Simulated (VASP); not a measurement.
**NiC: single point with PBE**

The system is NiC.

```
Ni C
1.0
     4.71118    0.00000    0.00000
     0.00000    4.71118    0.00000
     0.00000    0.00000    2.35559
Ni C
4 4
Direct
  0.00151 0.99184 0.02892
  0.99761 0.49929 0.01552
  0.49485 0.01485 0.02810
  0.49476 0.49334 0.01523
  0.25428 0.25029 0.52912
  0.25872 0.74950 0.50839
  0.75373 0.25134 0.52276
  0.74979 0.74917 0.51220
```

| Property | Result |
| --- | --- |
| Program | VASP 6.6.1 |
| Task | single point |
| Functional | PBE |
| Potentials or basis | VASP PAW PBE potentials, release 64 (Ni, C) |
| Cutoff | 600 eV |
| k mesh | 1 × 1 × 1 |
| Occupations | fermi-dirac, width 0.1 eV |
| Spin | collinear spin, ferrimagnetic start |
| Starting moments | [-1.0, 1.0, 1.0, 1.0, 0.0, 0.0, 0.0, 0.0] μB |
| Dipole correction | no |
| Further INCAR settings | ALGO = Normal; EDIFF = 1e-06; NBANDS = 42 |

```
Pressure                                              : 83.7 GPa
Largest force                                         : 4.098 eV/Å
Net moment                                            : -0.01 μB per cell
Valence electrons inside the program's atomic spheres : Ni 10.24, 10.26, 10.29, 10.31; C 2.31, 2.30, 2.29 (each value once)
```

Forces on the atoms (eV/Å):
```
Ni   1.892 -1.396  0.582
Ni   0.613 -0.229 -0.666
Ni  -1.212  3.882  0.503
Ni  -1.618 -2.499 -0.792
C    0.151  0.096 -0.114
C   -0.158 -0.005  0.273
C    0.082  0.093 -0.230
C    0.249  0.059  0.444
```

Stress tensor (GPa, compression positive):
```
121.58   0.90   0.12
  0.90 109.08  -0.83
  0.12  -0.83  20.41
```

Levels at points of the mesh, in eV from the Fermi level:
Spin up:
| k point | band 25 | band 26 | band 27 | band 28 | band 29 | band 30 | band 31 | band 32 |
| --- | --- | --- | --- | --- | --- | --- | --- | --- |
| (0.00, 0.00, 0.00) | -0.81 | -0.25 | -0.21 | -0.10 | 0.06 | 0.21 | 0.71 | 2.38 |
Spin down:
```csv
k point,band 26,band 27,band 28,band 29,band 30,band 31
"(0.00, 0.00, 0.00)",-0.26,-0.20,-0.11,0.08,0.20,0.71
```

Wall time 51 s on 1 thread of Intel Xeon 8481C, on a shared host, peak memory 0.19 GiB.

Caveat: the k points lie up to 2.67 Å⁻¹ apart, too coarse for converged energies, forces and pressures; the moments typed at the start vanished in this run; forces of over 1 eV/Å act on the atoms, so gaps and moduli don't describe the material at rest.
